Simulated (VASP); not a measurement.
# Si (a cell with a defect) in VASP: notebook

The runs below take Si (a cell with a defect) through single point, with PBE.

Program: VASP 6.6.1. These are calculated values, not measurements. Logs are shortened: lines on timing, memory, paths and dates and some standing lists are left out, and cuts for length are marked.

**1. The cell of the first run**

The cell holds a defect, 17 atoms: a = 7.679 Å, b = 7.679 Å, c = 7.679 Å, α = 60.00°, β = 60.00°, γ = 60.00°.

**2. Single point, PBE**

INCAR reads:

```
PREC = Accurate
ENCUT = 400
EDIFF = 1E-6
ISMEAR = 0
SIGMA = 0.05
LREAL = False
LASPH = True
NELM = 120
ALGO = Normal
ISIF = 2
LWAVE = False
LCHARG = False
GGA = PE
NBANDS = 48
GGA_COMPAT = False
```

KPOINTS reads:

```
regular mesh
0
Gamma
  2 2 2
```

POSCAR reads:

```
Si
1.0
    0.0000000000      5.4300000000      5.4300000000
    5.4300000000      0.0000000000      5.4300000000
    5.4300000000      5.4300000000      0.0000000000
Si
17
Direct
   -0.0239353591     -0.0237069982      0.0674747698
    0.1304161142      0.1307465009      0.1260111418
    0.0145722836      0.0148035912      0.4990639963
    0.1026348987      0.1027995396      0.6855319521
    0.0083566298      0.5017746777     -0.0138986188
    0.1310201657      0.6088687845      0.1272647330
    0.0149336096      0.4656976980      0.5003056169
    0.1387184162      0.6210948435      0.6146239411
    0.5014752302      0.0086582873     -0.0138962247
    0.6086334254      0.1312757827      0.1272803867
    0.4656741252      0.0150102210      0.5003280847
    0.6209168508      0.1388557090      0.6146161142
    0.5018936464      0.5021555249     -0.0124833333
    0.6368954880      0.6371833333      0.0887770718
    0.5113779926      0.5115371087      0.4627595764
    0.6208609576      0.6210071823      0.6161756906
    0.8298116943      0.8300448435      0.5052081952
```

Potentials or basis: VASP PAW PBE potentials, release 64 (Si).

Command:

```bash
$ cat potpaw_PBE.64/Si/POTCAR > POTCAR
$ mpirun -np 1 vasp_std > vasp.out
```

OUTCAR:

```text
PREC = Accurate
   ENCUT = 400
   EDIFF = 1E-6
   ISMEAR = 0
   LREAL = False
   LASPH = True
   NELM = 120
   ISIF = 2
   GGA = PE

 ion  position               nearest neighbor table
   1  0.976  0.976  0.067-   6 2.34  10 2.34   2 2.34   4 2.39  17 2.74
   2  0.130  0.131  0.126-   5 2.33   9 2.33   3 2.34   1 2.34
   3  0.015  0.015  0.499-   4 2.31   2 2.34  17 2.43  12 2.47   8 2.47
   4  0.103  0.103  0.686-   3 2.31   7 2.32  11 2.32   1 2.39
   5  0.008  0.502  0.986-   6 2.33   2 2.33   8 2.33  14 2.33
   6  0.131  0.609  0.127-  13 2.33   5 2.33   1 2.34   7 2.34
   7  0.015  0.466  0.500-   4 2.32   6 2.34  17 2.43   8 2.47  16 2.48
   8  0.139  0.621  0.615-   5 2.33  15 2.34  17 2.40   7 2.47   3 2.47
   9  0.501  0.009  0.986-  10 2.33   2 2.33  12 2.33  14 2.33
  10  0.609  0.131  0.127-  13 2.33   9 2.33   1 2.34  11 2.34
  11  0.466  0.015  0.500-   4 2.32  10 2.34  17 2.43  12 2.47  16 2.48
  12  0.621  0.139  0.615-   9 2.33  15 2.34  17 2.40  11 2.47   3 2.47
  13  0.502  0.502  0.988-   6 2.33  10 2.33  16 2.33  14 2.33
  14  0.637  0.637  0.089-  13 2.33   5 2.33   9 2.33  15 2.34
  15  0.511  0.512  0.463-  16 2.34   8 2.34  12 2.34  14 2.34
  16  0.621  0.621  0.616-  13 2.33  15 2.34  17 2.39  11 2.48   7 2.48
  17  0.830  0.830  0.505-  16 2.39  12 2.40   8 2.40   3 2.43  11 2.43   7 2.43   1 2.74

  LATTYP: Found a face centered cubic cell.
 ALAT       =    10.8600000000

  Lattice vectors:

 A1 = (   0.0000000000,   5.4300000000,   5.4300000000)
 A2 = (   5.4300000000,   0.0000000000,   5.4300000000)
 A3 = (   5.4300000000,   5.4300000000,   0.0000000000)

Analysis of symmetry for initial positions (statically):
=====================================================================
 Subroutine PRICEL returns:
 Original cell was already a primitive cell.

 Routine SETGRP: Setting up the symmetry group for a
 face centered cubic supercell.

 Subroutine GETGRP returns: Found  1 space group operations
 (whereof  1 operations were pure point group operations)
 out of a pool of 48 trial point group operations.

The static configuration has the point symmetry C_1 .

Analysis of symmetry for dynamics (positions and initial velocities):
=====================================================================
 Subroutine PRICEL returns:
 Original cell was already a primitive cell.

 Routine SETGRP: Setting up the symmetry group for a
 face centered cubic supercell.

 Subroutine GETGRP returns: Found  1 space group operations
 (whereof  1 operations were pure point group operations)
 out of a pool of 48 trial point group operations.

The dynamic configuration has the point symmetry C_1 .

 Subroutine INISYM returns: Found  1 space group operations
 (whereof  1 operations are pure point group operations),
 and found     1 'primitive' translations

----------------------------------------------------------------------------------------

                                     Primitive cell

  volume of cell :     320.2060

  direct lattice vectors                    reciprocal lattice vectors
     0.000000000  5.430000000  5.430000000    -0.092081031  0.092081031  0.092081031
     5.430000000  0.000000000  5.430000000     0.092081031 -0.092081031  0.092081031
     5.430000000  5.430000000  0.000000000     0.092081031  0.092081031 -0.092081031

  length of vectors
     7.679179644  7.679179644  7.679179644     0.159489025  0.159489025  0.159489025

  position of ions in fractional coordinates (direct lattice)
     0.976064641  0.976293002  0.067474770
     0.130416114  0.130746501  0.126011142
     0.014572284  0.014803591  0.499063996
     0.102634899  0.102799540  0.685531952
     0.008356630  0.501774678  0.986101381
     0.131020166  0.608868784  0.127264733
[... 9 lines left out ...]
     0.620860958  0.621007182  0.616175691
     0.829811694  0.830044843  0.505208195

  ion indices of the primitive-cell ions
   primitive index   ion index
                 1           1
                 2           2
                 3           3
                 4           4
                 5           5
                 6           6
[... 9 lines left out ...]
                16          16
                17          17

----------------------------------------------------------------------------------------

 KPOINTS: regular mesh

Automatic generation of k-mesh.
 Grid dimensions read from file:
 generate k-points for:    2    2    2

 Generating k-lattice:

  Cartesian coordinates                     Fractional coordinates (reciprocal lattice)
    -0.046040516  0.046040516  0.046040516     0.500000000  0.000000000  0.000000000
     0.046040516 -0.046040516  0.046040516     0.000000000  0.500000000  0.000000000
     0.046040516  0.046040516 -0.046040516     0.000000000  0.000000000  0.500000000

  Length of vectors
     0.079744512  0.079744512  0.079744512

  Shift w.r.t. Gamma in fractional coordinates (k-lattice)
[... 37 lines left out ...]
   EDIFFG = 0.1E-04   stopping-criterion for IOM
   NSW    =      0    number of steps for IOM
   IBRION =     -1    ionic relax: 0-MD 1-quasi-New 2-CG
   NFREE  =      0    steps in history (QN), initial steepest desc. (CG)
   ISIF   =      2    stress and relaxation
   ISYM   =      2    0-nonsym 1-usesym 2-fastsym
   POTIM  = 0.5000    time-step for ionic-motion
   TEBEG  =    0.0;   TEEND  =   0.0 temperature during run
   PSTRESS=    0.0 pullay stress
   NELECT =      68.0000    total number of electrons
   NUPDOWN=      -1.0000    fix difference up-down
   EMIN   =  10.00;   EMAX   =-10.00  energy-range for DOS
   EFERMI =   0.00;   METHOD = LEGACY
   ISMEAR =     0;   SIGMA  =   0.05  broadening in eV -4-tet -1-fermi 0-gaus
   EFERMI_NEDOS =   21; number of points for ismear=-14 and -15
   IALGO  =     38    algorithm
   IMIX   =      4    mixing-type and parameters
     AMIX     =   0.40;   BMIX     =  1.00
     AMIX_MAG =   1.60;   BMIX_MAG =  1.00
  volume/ion in A,a.u.               =      18.84       127.11
  Fermi-wavevector in a.u.,A,eV,Ry     =   0.976715  1.845724 12.979587  0.953973
  Thomas-Fermi vector in A             =   2.107356
   LORBIT       =      0    0 simple, 1 ext, 2 COOP (PROOUT), +10 PAW based schemes
   GGA     = PE    functional components
   LHFCALC =     F    Hartree Fock is set to
   AEXX    =    0.0000 exact exchange contribution
   IVDW    =     0    specifies the selected vdW correction
   LEPSILON=     F    determine dielectric tensor
   LRPA    =     F    only Hartree local field effects (RPA)
 non-spin polarized calculation
 Gauss-broadening in eV      SIGMA  =   0.05
  energy-cutoff  :      400.00
  volume of cell :      320.21
 maximum number of plane-waves:      5817
   NGX = 25   NGY = 25   NGZ = 25

 number of electron      68.0000001 magnetization

 Free energy of the ion-electron system (eV)
  ---------------------------------------------------
  ext. energy  EPLUGINS =         0.00000000
  ---------------------------------------------------
  free energy    TOTEN  =       -87.69338637 eV

  energy without entropy =      -87.67778521  energy(sigma->0) =      -87.68558579

 E-fermi :   6.7363     XC(G=0):  -9.6916

 val. band max:        6.7178852610   @ k =   0.5000   0.5000   0.0000
 cond. band min:       6.7420398546   @ k =   0.0000   0.0000   0.0000
 fundamental gap:      0.0241545936
 Fermi energy:         6.7363044355

 k-point     1 :       0.0000    0.0000    0.0000
  band No.  band energies     occupation
      1      -6.2334      2.00000
      2      -3.8844      2.00000
      3      -3.6243      2.00000
      4      -3.6237      2.00000
      5      -3.3829      2.00000
      6      -2.6310      2.00000
[... 38 lines left out ...]
     45       8.5670      0.00000
     46       8.8701      0.00000

 k-point     2 :       0.5000    0.0000    0.0000
  band No.  band energies     occupation
      1      -5.7679      2.00000
      2      -4.9964      2.00000
      3      -3.6091      2.00000
      4      -3.4243      2.00000
      5      -3.1918      2.00000
      6      -3.0081      2.00000
[... 286 lines left out ...]
 k-point     8 :       0.5000    0.0000    0.5000
  band No.  band energies     occupation
      1      -5.6401      2.00000
      2      -4.7045      2.00000
      3      -4.0611      2.00000
      4      -3.8720      2.00000
      5      -3.7958      2.00000
      6      -3.6168      2.00000
[... 38 lines left out ...]
     45      10.2974      0.00000
     46      10.4525      0.00000
 [bands above 46 left out]

------------------------ aborting loop because EDIFF is reached ----------------------------------------

  FORCE on cell =-STRESS in cart. coord.  units (eV):
  Direction    XX          YY          ZZ          XY          YZ          ZX
  --------------------------------------------------------------------------------------
  -------------------------------------------------------------------------------------
  Total        9.2153737      9.2116726      9.2438622     -0.8638881      0.9205221      0.9288203
  in kB       46.1098862     46.0913674     46.2524306     -4.3225356      4.6059088      4.6474296
  external PRESSURE =      46.1512281 kB  Pullay stress =       0.0000000 kB

 VOLUME and BASIS-vectors are now :
 -----------------------------------------------------------------------------
  energy-cutoff  :      400.00
  volume of cell :      320.21
      direct lattice vectors                 reciprocal lattice vectors
     0.000000000  5.430000000  5.430000000    -0.092081031  0.092081031  0.092081031
     5.430000000  0.000000000  5.430000000     0.092081031 -0.092081031  0.092081031
     5.430000000  5.430000000  0.000000000     0.092081031  0.092081031 -0.092081031

 POSITION                                       TOTAL-FORCE (eV/Angst)
 -----------------------------------------------------------------------------------
      5.66766      5.66642     10.60130         0.031544      0.030712     -0.022575
      1.39419      1.39240      1.41811         0.007208      0.010197      0.012668
      2.79030      2.78904      0.15951         0.023789      0.024453      0.028580
      4.28064      4.27975      1.11551         0.024392      0.030262     -0.010632
      8.07917      5.39991      2.77001        -0.004690     -0.007126     -0.004117
      3.99721      1.40249      4.01760        -0.015871      0.002469     -0.012420
[... 9 lines left out ...]
      6.71790      6.71711      6.74334        -0.009300     -0.005768      0.014911
      7.25042      7.24916      9.01302        -0.049693     -0.037450      0.050496
 -----------------------------------------------------------------------------------
    total drift:                                0.000023      0.000054      0.000030

  FREE ENERGIE OF THE ION-ELECTRON SYSTEM (eV)
  ---------------------------------------------------
  free  energy   TOTEN  =       -87.6933863701 eV

  energy  without entropy=      -87.6777852058  energy(sigma->0) =      -87.68558579
```

Run time: 2.1 min. Hardware: 1 thread of Intel Xeon (Emerald Rapids), shared host; peak memory 0.34 GiB.

Results:

```yaml
Free_energy: -87.6934 eV
Pressure: 4.6 GPa
Largest_force: 0.080 eV/Å
Band_gap_on_the_k_mesh: 0.02 eV
```

Forces on the atoms (eV/Å):
```
Si   0.032  0.031 -0.023
Si   0.007  0.010  0.013
Si   0.024  0.024  0.029
Si   0.024  0.030 -0.011
Si  -0.005 -0.007 -0.004
Si  -0.016  0.002 -0.012
Si  -0.011  0.016 -0.011
Si   0.000 -0.011  0.004
Si  -0.006 -0.004 -0.005
Si   0.000 -0.017 -0.013
Si   0.022 -0.023 -0.018
Si  -0.002  0.001  0.007
Si  -0.015 -0.014 -0.004
Si  -0.003 -0.004 -0.012
Si   0.006  0.007 -0.006
Si  -0.009 -0.006  0.015
Si  -0.050 -0.037  0.050
```

Stress tensor (GPa, compression positive):
```
 4.61 -0.43  0.46
-0.43  4.61  0.46
 0.46  0.46  4.63
```

Caveat: the k points lie up to 0.50 Å⁻¹ apart.

**3. Single point, PBE**

INCAR reads:

```
PREC = Accurate ; ENCUT = 400
EDIFF = 1E-6 ; ISMEAR = 0
SIGMA = 0.05 ; LREAL = F
LASPH = T ; NELM = 120
ALGO = Normal ; ISIF = 2
LWAVE = F ; LCHARG = F
GGA = PE ; NBANDS = 48
GGA_COMPAT = F
```

KPOINTS reads:

```
Automatic mesh
0
Gamma
  2 2 2
```

POSCAR reads:

```
Si
1.0
    0.0000000000      5.4300000000      5.4300000000
    5.4300000000      0.0000000000      5.4300000000
    5.4300000000      5.4300000000      0.0000000000
Si
17
Direct
    0.0048856354      0.0051510129     -0.0165574586
    0.1265866483      0.1269172192      0.1182463168
   -0.0160169429     -0.0157475138      0.4901318600
    0.1072883978      0.1075165746      0.6160558011
    0.0062908840      0.4987965930      0.0028783610
    0.1370802947      0.6182906077      0.1243528545
    0.0061558932      0.4752091160      0.5111656538
    0.1277020258      0.6122488029      0.6310460405
    0.4984834254      0.0066462247      0.0028311234
    0.6180725599      0.1372351750      0.1244337017
    0.4754027624      0.0061530387      0.5109941068
    0.6120244936      0.1279379374      0.6310093923
    0.5070910681      0.5072682320      0.0111835175
    0.6325449355      0.6329016575      0.1337797422
    0.4994843462      0.4997250460      0.5073648250
    0.6182490792      0.6184647330      0.6414209024
    0.8515479742      0.8518199816      0.3598258748
```

Potentials or basis: VASP PAW PBE potentials, release 64 (Si).

Command:

```bash
$ cat potpaw_PBE.64/Si/POTCAR > POTCAR
$ mpirun -np 1 vasp_std > vasp.out
```

Run time: 2.2 min. Hardware: 1 thread of Intel Xeon 8481C, shared host; peak memory 0.34 GiB.

The run converged. Its results:

```
Free energy            : -87.8379 eV
Pressure               : 5.0 GPa
Largest force          : 0.404 eV/Å
Band gap on the k mesh : zero (bands 34 and 35 overlap by 0.13 eV)
```

Forces on the atoms (eV/Å):
```
Si  -0.013 -0.011 -0.069
Si  -0.006 -0.005 -0.021
Si   0.084  0.087  0.091
Si   0.033  0.053  0.058
Si  -0.023 -0.029 -0.034
Si  -0.016 -0.029 -0.030
Si   0.007 -0.103  0.009
Si   0.003 -0.018 -0.005
Si  -0.028 -0.021 -0.036
Si  -0.034 -0.026 -0.024
Si  -0.072 -0.017 -0.017
Si  -0.017  0.003 -0.004
Si  -0.049 -0.050 -0.052
Si  -0.041 -0.040 -0.055
Si  -0.016 -0.017 -0.036
Si  -0.030 -0.020 -0.012
Si   0.220  0.242  0.236
```

Stress tensor (GPa, compression positive):
```
 4.94 -0.32 -0.36
-0.32  4.94 -0.36
-0.36 -0.36  4.99
```

Levels at points of the mesh, in eV from the Fermi level:
| k point | band 32 | band 33 | band 34 | band 35 | band 36 | band 37 |
| --- | --- | --- | --- | --- | --- | --- |
| (0.00, 0.00, 0.00) | -0.77 | -0.76 | -0.46 | -0.11 | -0.10 | 0.11 |
| (0.50, 0.00, 0.00) | -1.42 | -1.18 | -0.21 | 0.25 | 0.80 | 0.81 |
| (0.00, 0.50, 0.00) | -1.42 | -1.18 | -0.21 | 0.25 | 0.80 | 0.81 |
| (0.00, 0.00, 0.50) | -1.42 | -1.18 | -0.21 | 0.24 | 0.80 | 0.81 |
| (0.50, 0.50, 0.50) | -1.37 | -1.37 | -0.33 | 0.41 | 0.43 | 1.08 |
| (0.50, 0.50, 0.00) | -1.83 | -0.91 | 0.02 | 0.54 | 1.13 | 1.24 |
| (0.00, 0.50, 0.50) | -1.83 | -0.90 | 0.01 | 0.54 | 1.13 | 1.24 |
| (0.50, 0.00, 0.50) | -1.83 | -0.90 | 0.01 | 0.54 | 1.13 | 1.24 |

Caveat: the k points lie up to 0.50 Å⁻¹ apart.

**4. Single point, PBE**

INCAR reads:

```
ALGO     = Normal         # electronic algorithm
EDIFF    = 1E-6           # SCF threshold, eV
ENCUT    = 400            # plane-wave cutoff, eV
GGA      = PE             # functional
GGA_COMPAT= F            
ISIF     = 2              # what is computed and relaxed
ISMEAR   = 0              # smearing method
LASPH    = T              # aspherical terms in the spheres
LCHARG   = F              # write CHGCAR
LREAL    = F              # projectors in reciprocal space
LWAVE    = F              # write WAVECAR
NBANDS   = 48             # bands
NELM     = 120            # most SCF steps
PREC     = Accurate       # precision mode
SIGMA    = 0.05           # smearing width, eV
```

KPOINTS reads:

```
k-points
0
Gamma
  2 2 2
```

POSCAR reads:

```
Si
1.0
    0.0000000000      5.4300000000      5.4300000000
    5.4300000000      0.0000000000      5.4300000000
    5.4300000000      5.4300000000      0.0000000000
Si
17
Direct
   -0.0154583794     -0.0151937385      0.0396523020
    0.1265558011      0.1268924494      0.1277406998
    0.0046215470      0.0048913444      0.5060786372
    0.1076016575      0.1078184162      0.6675633517
    0.0058802947      0.4988314917     -0.0078346225
    0.1279158379      0.6125189687      0.1283355433
    0.0061988029      0.4755674954      0.5069209024
    0.1363339779      0.6184203499      0.6203588398
    0.4985196133      0.0062337937     -0.0078118785
    0.6122939227      0.1281410681      0.1283931860
    0.4757620626      0.0061847145      0.5069303867
    0.6182033149      0.1364889503      0.6203556169
    0.4997304788      0.4999568140     -0.0065426335
    0.6321189687      0.6324718232      0.1021517495
    0.5065794659      0.5067488950      0.4757730203
    0.6185198895      0.6187270718      0.6218738490
    0.8524182320      0.8526823204      0.4335440147
```

Command:

```bash
$ cat potpaw_PBE.64/Si/POTCAR > POTCAR
$ mpirun -np 1 vasp_std > vasp.out
```

It took 98 s on 1 thread of Intel Xeon 8481C, shared host; peak memory 0.34 GiB.

Results (log left out):

```
Free energy            : -87.8499 eV
Pressure               : 5.0 GPa
Largest force          : 0.373 eV/Å
Band gap on the k mesh : zero (bands 34 and 35 overlap by 0.13 eV)
```

Forces in eV/Å, atoms in the order of the input:
```
Si  -0.091 -0.087  0.095
Si   0.006  0.007 -0.021
Si   0.009  0.011 -0.072
Si  -0.055 -0.036  0.063
Si   0.028  0.022 -0.033
Si   0.019 -0.003 -0.007
Si   0.106 -0.011  0.012
Si   0.029  0.017 -0.030
Si   0.020  0.027 -0.036
Si  -0.003  0.018 -0.005
Si   0.013  0.076 -0.014
Si   0.026  0.034 -0.024
Si   0.016  0.015 -0.036
Si   0.035  0.036 -0.051
Si   0.048  0.047 -0.049
Si   0.019  0.030 -0.012
Si  -0.224 -0.202  0.219
```

Stress tensor (GPa, compression positive):
```
 4.96 -0.28  0.33
-0.28  4.96  0.32
 0.33  0.32  5.03
```

Levels at points of the mesh, in eV from the Fermi level:
```tsv
k point	band 31	band 32	band 33	band 34	band 35	band 36	band 37	band 38
(0.00, 0.00, 0.00)	-0.87	-0.78	-0.77	-0.46	-0.11	-0.11	0.10	0.12
(0.50, 0.00, 0.00)	-1.45	-1.43	-1.20	-0.22	0.27	0.79	0.81	0.91
(0.00, 0.50, 0.00)	-1.45	-1.43	-1.20	-0.22	0.27	0.79	0.82	0.91
(0.00, 0.00, 0.50)	-1.53	-1.38	-1.38	-0.33	0.42	0.43	1.07	1.08
(0.50, 0.50, 0.50)	-1.45	-1.43	-1.19	-0.22	0.25	0.78	0.81	0.93
(0.50, 0.50, 0.00)	-1.98	-1.84	-0.92	0.02	0.55	1.12	1.23	1.24
(0.00, 0.50, 0.50)	-1.98	-1.83	-0.91	0.01	0.55	1.12	1.22	1.26
(0.50, 0.00, 0.50)	-1.98	-1.83	-0.91	0.01	0.55	1.12	1.22	1.26
```

Caveat: the k points lie up to 0.50 Å⁻¹ apart.

**5. The runs side by side**

| cell | gap on the mesh (eV) | pressure (GPa) | largest force (eV/Å) |
| --- | --- | --- | --- |
| as given, atomic positions A | 0.02 | 4.6 | 0.08 |
| as given, atomic positions B | none | 5.0 | 0.40 |
| as given, atomic positions C | none | 5.0 | 0.37 |

Alike in all rows: task single point; level PBE; potentials or basis VASP PAW PBE potentials, release 64 (Si); no spin polarisation; k mesh 2 × 2 × 2; cutoff (eV) 400; smearing gaussian 0.05 eV.

Caveats: all runs use coarse meshes.

Absolute energies hang on the potentials; compare differences alone.

The gap in the log of VASP goes by the Fermi energy; the results here count the filled bands.